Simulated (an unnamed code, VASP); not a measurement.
## LiNbO3 in VASP and in the unnamed code

The input INCAR:

```
SYSTEM = LiNbO3
ALGO = Normal ; EDIFF = 1E-6
ENCUT = 520 ; GGA = PE
ISIF = 2 ; ISMEAR = 0
LASPH = .True. ; LCHARG = .False.
LREAL = .False. ; LWAVE = .False.
NBANDS = 45 ; NELM = 100
PREC = Accurate ; SIGMA = 0.05
```

File KPOINTS:

```
k-points
0
Gamma
  6 6 6
  0 0 0
```

File POSCAR:

```
LiNbO3
1.0
    2.4287000000      1.4022105988      4.5984740720
   -2.4287000000      1.4022105988      4.5984740720
    0.0000000000     -2.8044211975      4.5984740721
Li Nb O
2 2 6
Direct
    0.2500000000      0.2500000000      0.2500000000
    0.7500000000      0.7500000000      0.7500000000
    0.0000000000      0.0000000000      0.0000000000
    0.5000000000      0.5000000000      0.5000000000
    0.1303353734      0.3696646266      0.7500000000
    0.7500000000      0.1303353734      0.3696646266
    0.3696646266      0.7500000000      0.1303353734
    0.8696646266      0.6303353734      0.2500000000
    0.2500000000      0.8696646266      0.6303353734
    0.6303353734      0.2500000000      0.8696646266
```

Input for the unnamed code:

```yaml
crystal:
  lattice:
    - [2.4287, 1.4022105988, 4.598474072]
    - [-2.4287, 1.4022105988, 4.598474072]
    - [0.0, -2.8044211975, 4.5984740721]
  atoms:
    - { symbol: Li, position: [0.25, 0.25, 0.25] }
    - { symbol: Li, position: [0.75, 0.75, 0.75] }
    - { symbol: Nb, position: [0.0, 0.0, 0.0] }
    - { symbol: Nb, position: [0.5, 0.5, 0.5] }
    - { symbol: O, position: [0.1303353734, 0.3696646266, 0.75] }
    - { symbol: O, position: [0.75, 0.1303353734, 0.3696646266] }
    - { symbol: O, position: [0.3696646266, 0.75, 0.1303353734] }
    - { symbol: O, position: [0.8696646266, 0.6303353734, 0.25] }
    - { symbol: O, position: [0.25, 0.8696646266, 0.6303353734] }
    - { symbol: O, position: [0.6303353734, 0.25, 0.8696646266] }
basis:
  ecutwfc: 520.0
kpoints:
  mp_grid: { grid: [6, 6, 6] }
hamiltonian:
  xc: pbe
  pseudopotentials: { kind: paw, paw: { folder: soft_1 } }
scf:
  occupations: { method: gaussian, width: 0.05 }
output:
  forces: true
  stress: true
  eigenvalues: true
```

Alike in both runs: task single point; functional PBE; k mesh 6 × 6 × 6; occupations gaussian, width 0.05 eV; no spin polarisation.

|  | VASP | unnamed code |
| --- | --- | --- |
| version | VASP 6.6.1 | unnamed code |
| potentials or method | VASP PAW PBE potentials, release 64 (Li_sv, Nb_sv, O) | scalar-relativistic, plane waves, PAW |
| plane-wave cutoff (eV) | 520 | 520 |
| valence electrons in the cell | 68 | 68 |

|  | VASP | unnamed code | unnamed code less VASP |
| --- | --- | --- | --- |
| gap on the k mesh at the Fermi level (eV) | 2.83 | 2.85 | +0.025 |
| least direct gap on the mesh (eV) | 2.99 | 3.01 | +0.017 |
| rms of the force components (eV/Å) | 0.595 | 0.616 | +0.0214 |

Atom by atom the forces differ by 0.021 eV/Å (rms over components). With one functional, cell and mesh, what is left measures potentials, basis and numerics.

Noted on VASP's run: the cutoff is under 1.25 times that of the potentials, so the pressure is a little rough.

Cost of the runs:

- unnamed code: 11 s of wall time on 2 threads of an Arm Neoverse N1, started by `dft run input.yaml --threads 2 --pin off --max-ram 4096MiB --backend cpu --events-out ev --progress --plain --runs-dir out`.

Each run was timed once on a host shared with other jobs, which can slow it. A time includes anything else that the run computed. The unnamed code was a development build.
